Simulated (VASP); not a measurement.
# Ga3B2As (P6/mmm) in VASP: further runs, part 2 of 2

VASP 6.6.1. The steps go on from the part before.

## 6. Relaxation of cell and atoms, PBE

This run uses another cell than the first one, of 15.72 Å³/atom.

INCAR

```
SYSTEM = Ga3B2As
  PREC = Accurate
  ENCUT = 600
  EDIFF = 1E-7
  ISMEAR = 0
  SIGMA = 0.1
  LREAL = .FALSE.
  LASPH = .TRUE.
  NELM = 80
  ALGO = Normal
  ISIF = 3
  LWAVE = .FALSE.
  LCHARG = .FALSE.
  GGA = PE
  IBRION = 2
  NSW = 100
  EDIFFG = -0.01
```

KPOINTS

```
Automatic mesh
0
G
  6 6 14
  0 0 0
```

POSCAR

```
Ga3B2As
1.0
    6.4330981507      0.0000000000      0.0000000000
   -3.2165490753      5.5712264235      0.0000000000
    0.0000000000      0.0000000000      2.6316985378
Ga B As
3 2 1
Direct
    0.5000000000      0.5000000000      0.5000000000
    0.5000000000      0.0000000000      0.5000000000
    0.0000000000      0.5000000000      0.5000000000
    0.6666666667      0.3333333333      0.0000000000
    0.3333333333      0.6666666667      0.0000000000
    0.0000000000      0.0000000000      0.0000000000
```

Potentials or basis: VASP PAW PBE potentials, release 64 (Ga_d, B, As).

Launch:

```
$ cat potpaw_PBE.64/Ga_d/POTCAR potpaw_PBE.64/B/POTCAR potpaw_PBE.64/As/POTCAR > POTCAR
$ mpirun -np 1 vasp_std > vasp.out
```

OUTCAR:

```text
SYSTEM = Ga3B2As
   PREC = Accurate
   ENCUT = 600
   EDIFF = 1E-7
   ISMEAR = 0
   LREAL = .FALSE.
   LASPH = .TRUE.
   NELM = 80
   ISIF = 3
   GGA = PE
   IBRION = 2
   NSW = 100
   EDIFFG = -0.01

 ion  position               nearest neighbor table
   1  0.500  0.500  0.500-   4 2.28   5 2.28   4 2.28   5 2.28
   2  0.500  0.000  0.500-   4 2.28   5 2.28   4 2.28   5 2.28
   3  0.000  0.500  0.500-   4 2.28   5 2.28   4 2.28   5 2.28
   4  0.667  0.333  0.000-   2 2.28   2 2.28   3 2.28   3 2.28   1 2.28   1 2.28
   5  0.333  0.667  0.000-   2 2.28   2 2.28   3 2.28   3 2.28   1 2.28   1 2.28
   6  0.000  0.000  0.000-

  LATTYP: Found a hexagonal cell.
 ALAT       =     6.4330981507
 C/A-ratio  =     0.4090872665

  Lattice vectors:

 A1 = (   6.4330981507,   0.0000000000,   0.0000000000)
 A2 = (  -3.2165490753,   5.5712264235,   0.0000000000)
 A3 = (   0.0000000000,   0.0000000000,   2.6316985378)

Analysis of symmetry for initial positions (statically):
=====================================================================
 Subroutine PRICEL returns:
 Original cell was already a primitive cell.

 Routine SETGRP: Setting up the symmetry group for a
 hexagonal supercell.

 Subroutine GETGRP returns: Found 24 space group operations
 (whereof 24 operations were pure point group operations)
 out of a pool of 24 trial point group operations.

The static configuration has the point symmetry D_6h.

Analysis of symmetry for dynamics (positions and initial velocities):
=====================================================================
 Subroutine PRICEL returns:
 Original cell was already a primitive cell.

 Routine SETGRP: Setting up the symmetry group for a
 hexagonal supercell.

 Subroutine GETGRP returns: Found 24 space group operations
 (whereof 24 operations were pure point group operations)
 out of a pool of 24 trial point group operations.

The dynamic configuration has the point symmetry D_6h.

[... 132 lines left out ...]
   LHFCALC =     F    Hartree Fock is set to
   AEXX    =    0.0000 exact exchange contribution
   IVDW    =     0    specifies the selected vdW correction
   LEPSILON=     F    determine dielectric tensor
   LRPA    =     F    only Hartree local field effects (RPA)
 conjugate gradient relaxation of ions
 non-spin polarized calculation
 Gauss-broadening in eV      SIGMA  =   0.10
  energy-cutoff  :      600.00
  volume of cell :       94.32
 maximum number of plane-waves:      3166
 NGX is ok and might be reduce to    54

--------------------------------------- Ionic step        1  -------------------------------------------

 number of electron      49.9999995 magnetization

 Free energy of the ion-electron system (eV)
  ---------------------------------------------------
  ext. energy  EPLUGINS =         0.00000000
  ---------------------------------------------------
  free energy    TOTEN  =       -22.37632327 eV

  energy without entropy =      -22.36682035  energy(sigma->0) =      -22.37157181

------------------------ aborting loop because EDIFF is reached ----------------------------------------

  FORCE on cell =-STRESS in cart. coord.  units (eV):
  Direction    XX          YY          ZZ          XY          YZ          ZX
  --------------------------------------------------------------------------------------
  -------------------------------------------------------------------------------------
  Total       -1.3446258     -1.3446258      3.5324056     -0.0000000     -0.0000000      0.0000000
  in kB      -22.8404626    -22.8404626     60.0031463     -0.0000000     -0.0000000      0.0000000
  external PRESSURE =       4.7740737 kB  Pullay stress =       0.0000000 kB
[... 267 lines left out ...]
--------------------------------------- Ionic step        8  -------------------------------------------

 number of electron      50.0000019 magnetization

 Free energy of the ion-electron system (eV)
  ---------------------------------------------------
  ext. energy  EPLUGINS =         0.00000000
  ---------------------------------------------------
  free energy    TOTEN  =       -22.47096811 eV

  energy without entropy =      -22.45983603  energy(sigma->0) =      -22.46540207

 E-fermi :   5.3854     XC(G=0): -10.8854

 val. band max:        5.3779218635   @ k =   0.3333   0.3333   0.2143
 cond. band min:       5.4032322365   @ k =   0.3333   0.1667   0.5000
 fundamental gap:      0.0253103730
 Fermi energy:         5.3853901721

 k-point     1 :       0.0000    0.0000    0.0000
  band No.  band energies     occupation
      1      -9.8679      2.00000
      2      -9.7934      2.00000
      3      -9.7934      2.00000
      4      -9.7597      2.00000
      5      -9.6360      2.00000
      6      -9.6360      2.00000
[... 781 lines left out ...]
     29       9.1134      0.00000
     30       9.5475      0.00000

 [... further k-points ...]

------------------------ aborting loop because EDIFF is reached ----------------------------------------

  FORCE on cell =-STRESS in cart. coord.  units (eV):
  Direction    XX          YY          ZZ          XY          YZ          ZX
  --------------------------------------------------------------------------------------
  -------------------------------------------------------------------------------------
  Total       -0.0205090     -0.0205090      0.0083164     -0.0000000      0.0000000      0.0000000
  in kB       -0.3519908     -0.3519908      0.1427321     -0.0000000      0.0000000      0.0000000
  external PRESSURE =      -0.1870832 kB  Pullay stress =       0.0000000 kB
[... 21 lines left out ...]
  FREE ENERGIE OF THE ION-ELECTRON SYSTEM (eV)
  ---------------------------------------------------
  free  energy   TOTEN  =       -22.4709681146 eV

  energy  without entropy=      -22.4598360323  energy(sigma->0) =      -22.46540207

 reached required accuracy - stopping structural energy minimisation
```

OSZICAR:

```text
N       E                     dE             d eps       ncg     rms          rms(c)
DAV:   1     0.380009223707E+03    0.38001E+03   -0.26523E+04  3386   0.296E+03
DAV:   2     0.249201512806E+02   -0.35509E+03   -0.34662E+03  3472   0.599E+02
DAV:   3    -0.221893082984E+02   -0.47109E+02   -0.45533E+02  3924   0.161E+02
[... 78 lines left out ...]
DAV:   3    -0.224709586455E+02    0.48359E-03   -0.70871E-04  4230   0.295E-01    0.201E-02
DAV:   4    -0.224709691314E+02   -0.10486E-04   -0.20187E-04  3582   0.128E-01    0.713E-03
DAV:   5    -0.224709683313E+02    0.80016E-06   -0.70046E-06  4444   0.261E-02    0.384E-03
DAV:   6    -0.224709681240E+02    0.20724E-06   -0.10055E-06  3378   0.787E-03    0.802E-04
DAV:   7    -0.224709681146E+02    0.94942E-08   -0.10595E-07  2168   0.323E-03
   8 F= -.22470968E+02 E0= -.22465402E+02  d E =-.194305E-03
```

Run time: 17 min. Hardware: 1 thread of Intel Xeon Platinum 8488C (Sapphire Rapids), shared host; peak memory 0.39 GiB.

Results:

```
Free energy                           : -22.4710 eV
Relaxed volume                        : 15.56 Å³/atom
Relaxed cell                          : a = 6.289 Å, b = 6.289 Å, c = 2.725 Å, α = 90.00°, β = 90.00°, γ = 120.00°
Space group after relaxing (to 0.1 Å) : P6/mmm (No. 191)
Energy gained by relaxing             : 15.8 meV/atom
Ionic steps                           : 8
Pressure after relaxing               : 0.0 GPa
Band gap on the k mesh                : zero (bands 25 and 26 overlap by 3.95 eV)
```

The path:
| step | energy change (eV) | largest force (eV/Å) | pressure (GPa) | volume (Å³) |
| --- | --- | --- | --- | --- |
| 1 | 0.0000 | 0.0000 | 0.48 | 94.32 |
| 2 | -0.0778 | 0.0000 | -0.97 | 94.91 |
| 3 | -0.0845 | 0.0000 | -1.63 | 95.20 |
| 4 | -0.0863 | 0.0000 | -1.41 | 95.11 |
| 5 | -0.0943 | 0.0000 | 0.11 | 93.15 |
| 6 | -0.0945 | 0.0000 | -0.08 | 93.40 |
| 7 | -0.0945 | 0.0000 | -0.13 | 93.43 |
| 8 | -0.0946 | 0.0000 | -0.02 | 93.35 |

Final structure:
```
Ga B As
1.0
     6.28926    0.00000    0.00000
    -3.14463    5.44666    0.00000
     0.00000    0.00000    2.72518
Ga B As
3 2 1
Direct
  0.50000 0.50000 0.50000
  0.50000 0.00000 0.50000
  0.00000 0.50000 0.50000
  0.66667 0.33333 0.00000
  0.33333 0.66667 0.00000
  0.00000 0.00000 0.00000
```

## 7. The runs side by side

```csv
task,cell,k mesh,cutoff (eV),gap on the mesh (eV),pressure (GPa),relaxed volume (Å³/atom)
single point,"a = 5.327, b = 5.327, c = 4.046 Å, angles 90.0, 90.0, 120.0°, 6 atoms",6 × 6 × 4,520,none,-4.9,-
relaxation of cell and atoms,"relaxed from a = 5.970, b = 5.970, c = 3.006 Å, angles 90.0, 90.0, 120.0°, 6 atoms",3 × 3 × 6,600,none,0.0,15.73
single point,"a = 6.288, b = 6.288, c = 2.724 Å, angles 90.0, 90.0, 120.0°, 6 atoms",6 × 6 × 14,520,none,0.1,-
relaxation of cell and atoms,"relaxed from a = 5.327, b = 5.327, c = 4.046 Å, angles 90.0, 90.0, 120.0°, 6 atoms",6 × 6 × 4,600,none,-0.1,15.49
relaxation of cell and atoms,"relaxed from a = 6.433, b = 6.433, c = 2.632 Å, angles 90.0, 90.0, 120.0°, 6 atoms",6 × 6 × 14,600,none,0.0,15.56
```

Alike in all rows: level PBE; potentials or basis VASP PAW PBE potentials, release 64 (Ga_d, B, As); no spin polarisation; smearing gaussian 0.1 eV.

Caveats: some runs use coarse meshes; a cell axis changed by over 15 % at a fixed basis, so the end point is rough (at least some runs).

Absolute energies hang on the potentials; compare differences alone.

The gap in the log of VASP goes by the Fermi energy; the results here count the filled bands.